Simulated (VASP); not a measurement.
# TiB2 (AlB2 type) (P6/mmm) in VASP: single point with PBEsol

Aim: the single point of TiB2 (AlB2 type) with PBEsol.

Everything below comes from runs of VASP 6.6.1. Logs are shortened: lines on timing, memory, paths and dates and some standing lists are left out, and cuts for length are marked.

## (1) The cell of the first run

Symmetry: P6/mmm, No. 191, hexagonal system. Conventional cell: a = 2.615 Å, b = 2.615 Å, c = 2.630 Å, α = 90.00°, β = 90.00°, γ = 120.00°. Within 2.7 Å of Ti (site symmetry 6/mmm) lie 12 B at 2.00 Å and 8 Ti at 2.61 to 2.63 Å. B (site symmetry -6m2) has 3 B at 1.51 Å within 2.0 Å.

## (2) Single point, PBEsol (volume scaled by 0.62, source dft)

INCAR reads:

```
SYSTEM = TiB2
PREC     = Accurate       ! precision mode
ENCUT    = 520            ! plane-wave cutoff, eV
EDIFF    = 1E-6           ! SCF threshold, eV
ISMEAR   = -1             ! smearing method
SIGMA    = 0.08           ! smearing width, eV
LREAL    = .FALSE.        ! projectors in reciprocal space
LASPH    = .TRUE.         ! aspherical terms in the spheres
NELM     = 80             ! most SCF steps
ALGO     = Normal         ! electronic algorithm
ISIF     = 2              ! what is computed and relaxed
LWAVE    = .FALSE.        ! write WAVECAR
LCHARG   = .FALSE.        ! write CHGCAR
GGA      = PS             ! functional
NBANDS   = 16             ! bands
```

KPOINTS reads:

```
regular mesh
0
G
  11 11 9
  0 0 0
```

POSCAR reads:

```
TiB2
1.0
    2.6145650033      0.0000000000      0.0000000000
   -1.3072825016      2.2642797127      0.0000000000
    0.0000000000      0.0000000000      2.6302059342
Ti B
1 2
Direct
    0.0000000000      0.0000000000      0.0000000000
    0.3333333333      0.6666666667      0.5000000000
    0.6666666667      0.3333333333      0.5000000000
```

Potentials or basis: VASP PAW PBE potentials, release 64 (Ti_sv, B).

Command:

```sh
$ cat potpaw_PBE.64/Ti_sv/POTCAR potpaw_PBE.64/B/POTCAR > POTCAR
$ mpirun -np 1 vasp_std > vasp.out
```

OUTCAR:

```text
SYSTEM = TiB2
   PREC = Accurate
   ENCUT = 520
   EDIFF = 1E-6
   ISMEAR = -1
   LREAL = .FALSE.
   LASPH = .TRUE.
   NELM = 80
   ISIF = 2
   GGA = PS

 ion  position               nearest neighbor table
   1  0.000  0.000  0.000-   2 2.00   3 2.00   2 2.00   3 2.00   2 2.00   2 2.00   3 2.00   3 2.00
                             3 2.00   3 2.00   2 2.00   2 2.00
   2  0.333  0.667  0.500-   3 1.51   3 1.51   3 1.51   1 2.00   1 2.00   1 2.00   1 2.00   1 2.00
                             1 2.00
   3  0.667  0.333  0.500-   2 1.51   2 1.51   2 1.51   1 2.00   1 2.00   1 2.00   1 2.00   1 2.00
                             1 2.00

  LATTYP: Found a hexagonal cell.
 ALAT       =     2.6145650033
 C/A-ratio  =     1.0059822307

  Lattice vectors:

 A1 = (   2.6145650033,   0.0000000000,   0.0000000000)
 A2 = (  -1.3072825016,   2.2642797127,   0.0000000000)
 A3 = (   0.0000000000,   0.0000000000,   2.6302059342)

Analysis of symmetry for initial positions (statically):
=====================================================================
 Subroutine PRICEL returns:
 Original cell was already a primitive cell.

 Routine SETGRP: Setting up the symmetry group for a
 hexagonal supercell.

 Subroutine GETGRP returns: Found 24 space group operations
 (whereof 24 operations were pure point group operations)
 out of a pool of 24 trial point group operations.

The static configuration has the point symmetry D_6h.

Analysis of symmetry for dynamics (positions and initial velocities):
=====================================================================
 Subroutine PRICEL returns:
 Original cell was already a primitive cell.

 Routine SETGRP: Setting up the symmetry group for a
 hexagonal supercell.

 Subroutine GETGRP returns: Found 24 space group operations
 (whereof 24 operations were pure point group operations)
 out of a pool of 24 trial point group operations.

The dynamic configuration has the point symmetry D_6h.

 Subroutine INISYM returns: Found 24 space group operations
 (whereof 24 operations are pure point group operations),
 and found     1 'primitive' translations

----------------------------------------------------------------------------------------

                                     Primitive cell

  volume of cell :      15.5711

  direct lattice vectors                    reciprocal lattice vectors
     2.614565003  0.000000000  0.000000000     0.382472801  0.220820775  0.000000000
    -1.307282502  2.264279713  0.000000000     0.000000000  0.441641549  0.000000000
     0.000000000  0.000000000  2.630205934     0.000000000  0.000000000  0.380198367

  length of vectors
     2.614565003  2.614565003  2.630205934     0.441641549  0.441641549  0.380198367

  position of ions in fractional coordinates (direct lattice)
     0.000000000  0.000000000  0.000000000
     0.333333333  0.666666667  0.500000000
     0.666666667  0.333333333  0.500000000

  ion indices of the primitive-cell ions
   primitive index   ion index
                 1           1
                 2           2
                 3           3

----------------------------------------------------------------------------------------

 KPOINTS: regular mesh

Automatic generation of k-mesh.
 Grid dimensions read from file:
 generate k-points for:   11   11    9

 Generating k-lattice:

  Cartesian coordinates                     Fractional coordinates (reciprocal lattice)
     0.034770255  0.020074616  0.000000000     0.090909091 -0.000000000  0.000000000
     0.000000000  0.040149232  0.000000000     0.000000000  0.090909091  0.000000000
     0.000000000  0.000000000  0.042244263     0.000000000  0.000000000  0.111111111

  Length of vectors
     0.040149232  0.040149232  0.042244263

  Shift w.r.t. Gamma in fractional coordinates (k-lattice)
     0.000000000  0.000000000  0.000000000

 Subroutine IBZKPT returns following result:
 ===========================================

 Found     80 irreducible k-points:

 Following reciprocal coordinates:
            Coordinates               Weight
  0.000000  0.000000  0.000000      1.000000
  0.090909  0.000000  0.000000      6.000000
  0.181818  0.000000  0.000000      6.000000
  0.272727  0.000000  0.000000      6.000000
  0.363636  0.000000  0.000000      6.000000
  0.454545 -0.000000  0.000000      6.000000
[... 16 lines left out ...]
  0.090909  0.090909  0.111111     12.000000
  0.181818  0.090909  0.111111     24.000000
 [... further k-points ...]
   k-points           NKPTS =     80   k-points in BZ     NKDIM =     80   number of bands    NBANDS=     16
   number of dos      NEDOS =    301   number of ions     NIONS =      3
   total plane-waves  NPLWV =   8000
   dimension x,y,z NGX =    20 NGY =   20 NGZ =   20
   dimension x,y,z NGXF=    40 NGYF=   40 NGZF=   40
   ions per type =               1   2
   NGX,Y,Z   is equivalent  to a cutoff of  12.72, 12.72, 12.64 a.u.
   NGXF,Y,Z  is equivalent  to a cutoff of  25.43, 25.43, 25.28 a.u.
 SYSTEM =  TiB2
   PREC   = accura    normal or accurate (medium, high low for compatibility)
   ISTART =      0    job   : 0-new  1-cont  2-samecut
   ICHARG =      2    charge: 1-file 2-atom 10-const
   ISPIN  =      1    spin polarized calculation?
   LNONCOLLINEAR =      F non collinear calculations
   LSORBIT =      F    spin-orbit coupling
   LASPH  =      T    aspherical Exc in radial PAW
   ENCUT  =  520.0 eV  38.22 Ry    6.18 a.u.   4.86  4.86  4.89*2*pi/ulx,y,z
   NELM   =     80;   NELMIN=  2; NELMDL= -5     # of ELM steps
   EDIFF  = 0.1E-05   stopping-criterion for ELM
   LREAL  =      F    real-space projection
   EDIFFG = 0.1E-04   stopping-criterion for IOM
   NSW    =      0    number of steps for IOM
   IBRION =     -1    ionic relax: 0-MD 1-quasi-New 2-CG
   NFREE  =      0    steps in history (QN), initial steepest desc. (CG)
   ISIF   =      2    stress and relaxation
   ISYM   =      2    0-nonsym 1-usesym 2-fastsym
   POTIM  = 0.5000    time-step for ionic-motion
   TEBEG  =    0.0;   TEEND  =   0.0 temperature during run
   PSTRESS=    0.0 pullay stress
   NELECT =      18.0000    total number of electrons
   NUPDOWN=      -1.0000    fix difference up-down
   EMIN   =  10.00;   EMAX   =-10.00  energy-range for DOS
   EFERMI =   0.00;   METHOD = LEGACY
   ISMEAR =    -1;   SIGMA  =   0.08  broadening in eV -4-tet -1-fermi 0-gaus
   EFERMI_NEDOS =   21; number of points for ismear=-14 and -15
   IALGO  =     38    algorithm
   IMIX   =      4    mixing-type and parameters
     AMIX     =   0.40;   BMIX     =  1.00
     AMIX_MAG =   1.60;   BMIX_MAG =  1.00
  volume/ion in A,a.u.               =       5.19        35.03
  Fermi-wavevector in a.u.,A,eV,Ry     =   1.718143  3.246819 40.164595  2.952014
  Thomas-Fermi vector in A             =   2.795011
   LORBIT       =      0    0 simple, 1 ext, 2 COOP (PROOUT), +10 PAW based schemes
   GGA     = PS    functional components
   LHFCALC =     F    Hartree Fock is set to
   AEXX    =    0.0000 exact exchange contribution
   IVDW    =     0    specifies the selected vdW correction
   LEPSILON=     F    determine dielectric tensor
   LRPA    =     F    only Hartree local field effects (RPA)
 non-spin polarized calculation
  energy-cutoff  :      520.00
  volume of cell :       15.57
 maximum number of plane-waves:       427
 NGX is ok and might be reduce to    20
   NGX =  9   NGY =  9   NGZ =  9

 number of electron      18.0000002 magnetization

 Free energy of the ion-electron system (eV)
  ---------------------------------------------------
  ext. energy  EPLUGINS =         0.00000000
  ---------------------------------------------------
  free energy    TOTEN  =       -19.41922758 eV

  energy without entropy =      -19.41402127  energy(sigma->0) =      -19.41662442

 E-fermi :  16.0862     XC(G=0): -15.4819

 val. band max:       16.0422439355   @ k =   0.0000   0.0000   0.3333
 cond. band min:      16.1763384811   @ k =   0.1818   0.1818   0.1111
 fundamental gap:      0.1340945455
 Fermi energy:        16.0861789426

 k-point     1 :       0.0000    0.0000    0.0000
  band No.  band energies     occupation
      1     -39.3506      2.00000
      2     -15.6784      2.00000
      3     -14.9687      2.00000
      4     -14.9687      2.00000
      5       0.7210      2.00000
      6      11.7450      2.00000
[... 8 lines left out ...]
     15      24.4487      0.00000
     16      26.5687      0.00000

 k-point     2 :       0.0909    0.0000    0.0000
  band No.  band energies     occupation
      1     -39.3232      2.00000
      2     -15.6497      2.00000
      3     -15.1381      2.00000
      4     -15.0053      2.00000
      5       0.9661      2.00000
      6      11.3440      2.00000
[... 8 lines left out ...]
     15      26.2578      0.00000
     16      27.3417      0.00000

 k-point     3 :       0.1818    0.0000    0.0000
  band No.  band energies     occupation
      1     -39.2488      2.00000
      2     -15.5759      2.00000
      3     -15.5720      2.00000
      4     -15.1023      2.00000
      5       1.6347      2.00000
      6      10.3752      2.00000
[... 8 lines left out ...]
     15      28.2006      0.00000
     16      28.9130      0.00000

 k-point     4 :       0.2727    0.0000    0.0000
  band No.  band energies     occupation
      1     -39.1496      2.00000
      2     -16.1179      2.00000
      3     -15.4687      2.00000
      4     -15.2269      2.00000
      5       2.5692      2.00000
      6       9.2406      2.00000
[... 8 lines left out ...]
     15      29.5953      0.00000
     16      31.2216      0.00000
[... 324 lines left out ...]
 k-point    22 :       0.4545   -0.0000    0.1111
  band No.  band energies     occupation
      1     -38.9792      2.00000
      2     -16.8284      2.00000
      3     -15.4907      2.00000
      4     -15.3785      2.00000
      5       4.6888      2.00000
      6       6.9330      2.00000
[... 8 lines left out ...]
     15      30.6334      0.00000
     16      31.8833      0.00000

 k-point    23 :       0.0909    0.0909    0.1111
  band No.  band energies     occupation
      1     -39.2503      2.00000
      2     -15.7939      2.00000
      3     -15.4053      2.00000
      4     -15.0632      2.00000
      5       1.7729      2.00000
      6      10.8285      2.00000
[... 8 lines left out ...]
     15      27.7333      0.00000
     16      28.4108      0.00000

 k-point    24 :       0.1818    0.0909    0.1111
  band No.  band energies     occupation
      1     -39.1636      2.00000
      2     -15.8756      2.00000
      3     -15.6863      2.00000
      4     -15.1985      2.00000
      5       2.5473      2.00000
      6       9.7445      2.00000
[... 8 lines left out ...]
     15      29.4690      0.00000
     16      30.3035      0.00000

 [... further k-points ...]
[... 5 lines left out ...]
  --------------------------------------------------------------------------------------
  -------------------------------------------------------------------------------------
  Total       30.4777194     30.4777194     30.3411545      0.0000000      0.0000000     -0.0000000
  in kB     3135.9835498   3135.9835498   3121.9318015      0.0000001      0.0000000     -0.0000000
  external PRESSURE =    3131.2996337 kB  Pullay stress =       0.0000000 kB

 VOLUME and BASIS-vectors are now :
 -----------------------------------------------------------------------------
  energy-cutoff  :      520.00
  volume of cell :       15.57
      direct lattice vectors                 reciprocal lattice vectors
     2.614565003  0.000000000  0.000000000     0.382472801  0.220820775  0.000000000
    -1.307282502  2.264279713  0.000000000     0.000000000  0.441641549  0.000000000
     0.000000000  0.000000000  2.630205934     0.000000000  0.000000000  0.380198367

 POSITION                                       TOTAL-FORCE (eV/Angst)
 -----------------------------------------------------------------------------------
      0.00000      0.00000      0.00000        -0.000000      0.000000      0.000000
     -0.00000      1.50952      1.31510        -0.000000     -0.000000      0.000000
      1.30728      0.75476      1.31510         0.000000      0.000000      0.000000
 -----------------------------------------------------------------------------------
    total drift:                               -0.000000      0.000000      0.000000

  FREE ENERGIE OF THE ION-ELECTRON SYSTEM (eV)
  ---------------------------------------------------
  free  energy   TOTEN  =       -19.4192275778 eV

  energy  without entropy=      -19.4140212711  energy(sigma->0) =      -19.41662442
```

It took 13 s on 1 thread of Intel Xeon Platinum 8488C (Sapphire Rapids), shared host; peak memory 0.13 GiB.

What came out:

```yaml
Free_energy: -19.4192 eV
Pressure: 313.1 GPa
Band_gap_on_the_k_mesh: zero (band 9 reaches 17.31 eV, above the bottom of band 10 at 15.37 eV)
```

Caveat: the PAW data sets were made with another functional, which shifts forces and pressure a little.
